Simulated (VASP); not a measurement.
# YRe3: single point with LDA

Crystal: YRe3.

```
CELL_PARAMETERS angstrom
4.11436 0.00000 0.00000
0.00000 4.11436 0.00000
0.00000 0.00000 4.11436
ATOMIC_POSITIONS crystal
Y 0.00000 0.00000 0.00000
Re 0.00000 0.50000 0.50000
Re 0.50000 0.50000 0.00000
Re 0.50000 0.00000 0.50000
```

```
Program                : VASP 6.6.1
Task                   : single point
Functional             : LDA
Potentials or basis    : VASP PAW LDA potentials, release 64 (Y_sv, Re)
Cutoff                 : 520 eV
k mesh                 : 8 × 8 × 8
Occupations            : gaussian, width 0.05 eV
Spin                   : no spin polarisation
Dipole correction      : no
Further INCAR settings : ALGO = Normal; EDIFF = 1e-07; NBANDS = 24
```

| Quantity | Value |
| --- | --- |
| Pressure | -11.2 GPa |
| Band gap on the k mesh | zero (bands 16 and 17 overlap by 2.02 eV) |

Levels at points of the mesh, in eV from the Fermi level:
| k point | band 13 | band 14 | band 15 | band 16 | band 17 | band 18 | band 19 | band 20 |
| --- | --- | --- | --- | --- | --- | --- | --- | --- |
| (0.00, 0.00, 0.00) | -0.57 | -0.57 | 1.72 | 1.72 | 3.15 | 3.51 | 3.51 | 3.51 |
| (0.50, 0.00, 0.00) | -1.75 | -1.75 | -0.63 | -0.30 | 0.25 | 0.64 | 0.64 | 2.08 |
| (0.50, 0.50, 0.00) | -1.71 | -1.55 | -1.54 | -0.34 | -0.11 | 0.00 | 0.00 | 0.97 |
| (0.50, 0.50, 0.50) | -0.75 | -0.75 | 0.03 | 0.03 | 0.23 | 1.86 | 1.86 | 1.86 |

It took 21 s on 1 thread of Intel(R) Xeon(R) 6975P-C (Granite Rapids), on a shared host, peak memory 0.2 GiB.

Caveat: the cell stands under tension; spin-orbit coupling is left out, which moves the levels of the heavy elements.
